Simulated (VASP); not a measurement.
**MoSeS: single point with LDA**

System: MoSeS, a slab with vacuum.

```
CELL_PARAMETERS angstrom
3.25121 0.00000 0.00000
-1.62560 2.81563 0.00000
0.00000 0.00000 26.46365
ATOMIC_POSITIONS crystal
Mo 0.00000 0.00000 0.50332
S 0.33333 0.66667 0.56106
Se 0.33333 0.66667 0.43894
```

```
Program                : VASP 6.6.1
Task                   : single point
Functional             : LDA
Potentials or basis    : VASP PAW LDA potentials, release 64 (Mo_sv, S, Se)
Cutoff                 : 400 eV
k mesh                 : 12 × 12 × 1
Occupations            : gaussian, width 0.02 eV
Spin                   : no spin polarisation
Dipole correction      : yes
Further INCAR settings : ALGO = Normal; EDIFF = 1e-06; NBANDS = 20; NELMDL = -8
```

```
Largest force          : 0.588 eV/Å
Band gap on the k mesh : 1.55 eV (least direct gap 1.57 eV)
```

Forces on the atoms (eV/Å):
```
Mo   0.000  0.000  0.007
S    0.000  0.000 -0.588
Se   0.000  0.000  0.581
```

Levels at points of the mesh, in eV from the valence-band top:
```tsv
k point	band 10	band 11	band 12	band 13	band 14	band 15	band 16	band 17
(0.00, 0.00, 0.00)	-1.88	-1.19	-1.19	0.00	2.81	2.81	3.13	3.13
(0.50, 0.00, 0.00)	-2.95	-1.83	-0.73	-0.60	2.07	2.49	3.64	4.18
```

It took 110 s on 1 thread of Intel(R) Xeon(R) Processor (Emerald Rapids) (shared host), peak memory 0.27 GiB.
